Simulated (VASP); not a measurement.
Set up this calculation in VASP 6.6.1, as the native input.

```yaml
Task: single point
Functional: PBE
Potentials_or_basis: VASP PAW PBE potentials, release 64 (Al, In_d, B, As)
Cutoff: 500 eV
k_mesh: 4 × 4 × 3
Occupations: gaussian, width 0.2 eV
Spin: no spin polarisation
Dipole_correction: no
Further_INCAR_settings: ALGO = Normal; EDIFF = 1e-06; NBANDS = 29
```

The structure of AlIn2B2As lies in POSCAR:

```
AlIn2B2As
1.0
    5.4063581746      0.0000000000      0.0000000000
    0.0000000000      5.4063581746      0.0000000000
    0.0000000000      0.0000000000      4.3866078282
Al In B As
1 2 2 1
Direct
    0.0000000000      0.0000000000      0.0000000000
    0.0000000000      0.5000000000      0.0000000000
    0.5000000000      0.0000000000      0.0000000000
    0.5000000000      0.5000000000      0.5000000000
    0.5000000000      0.5000000000      0.0000000000
    0.0000000000      0.0000000000      0.5000000000
```

The cell was generated, and may not be a known phase.

These files were run (other wordings do the same):

INCAR

```
SYSTEM = AlIn2B2As
PREC = Accurate
ENCUT = 500
EDIFF = 1E-6
ISMEAR = 0
SIGMA = 0.2
LREAL = .False.
LASPH = .True.
NELM = 120
ALGO = Normal
ISIF = 2
LWAVE = .False.
LCHARG = .False.
GGA = PE
NBANDS = 29
GGA_COMPAT = .False.
```

KPOINTS

```
Automatic mesh
0
Gamma
  4 4 3
  0 0 0
```

Potentials or basis: VASP PAW PBE potentials, release 64 (Al, In_d, B, As).

Run with:

```bash
$ cat potpaw_PBE.64/Al/POTCAR potpaw_PBE.64/In_d/POTCAR potpaw_PBE.64/B/POTCAR potpaw_PBE.64/As/POTCAR > POTCAR
$ mpirun -np 1 vasp_std > vasp.out
```

Results of the run:

| Item | Value |
| --- | --- |
| Pressure | 0.5 GPa |
| Band gap on the k mesh | zero (bands 20 and 21 overlap by 1.45 eV) |

Caveat: the k points lie up to 0.48 Å⁻¹ apart, too coarse for converged energies and pressures of a metal; spin-orbit coupling is left out, which moves the levels of the heavy elements.

It used 50 s of CPU time on 1 thread of Intel Xeon 8481C (shared host).
